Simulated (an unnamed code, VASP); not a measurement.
# One calculation of ZnO, two programs

```
Zn O
1.0
     3.27910    0.00000    0.00000
     0.00000    5.29399    0.00000
     0.00000    0.00000    9.87170
Zn O
2 2
Direct
  0.75000 0.08139 0.51647
  0.25000 0.58139 0.48353
  0.75000 0.41861 0.45585
  0.25000 0.91861 0.54415
```

Alike in both runs: task single point; functional PBE; k mesh 9 × 6 × 1; occupations fermi-dirac, width 0.02 eV; no spin polarisation.

```csv
,VASP,unnamed code
version,VASP 6.6.1,unnamed code
potentials or method,"VASP PAW PBE potentials, release 64 (Zn, O), cutoff 520 eV","all-electron LAPW, scalar-relativistic"
```

```csv
,VASP,unnamed code,unnamed code less VASP
gap on the k mesh at the Fermi level (eV),1.78,1.80,+0.019
rms of the force components (eV/Å),0.023,0.001,-0.0214
```

The unnamed code ran all-electron here, and VASP with PAW potentials. The unnamed code's warnings: vacuum density over bound.

How long it took:

|  | VASP | unnamed code |
| --- | --- | --- |
| wall time | not given | 110 s |
| run on | 1 core | 1 thread |
| processor | Intel Xeon 6975P-C (Granite Rapids) | Intel Xeon Platinum 8488C (Sapphire Rapids) |
| launch command | `mpirun -np 1 vasp_std > vasp.out` | `dft run input.yaml --threads 1 --pin off --max-ram 3584MiB --backend cpu --events-out ev --progress --plain --runs-dir out` |

Each run was timed once on a shared host, so it is rough. A time includes anything else that the run computed. The unnamed code was a development build. These times show the scale of the cost.
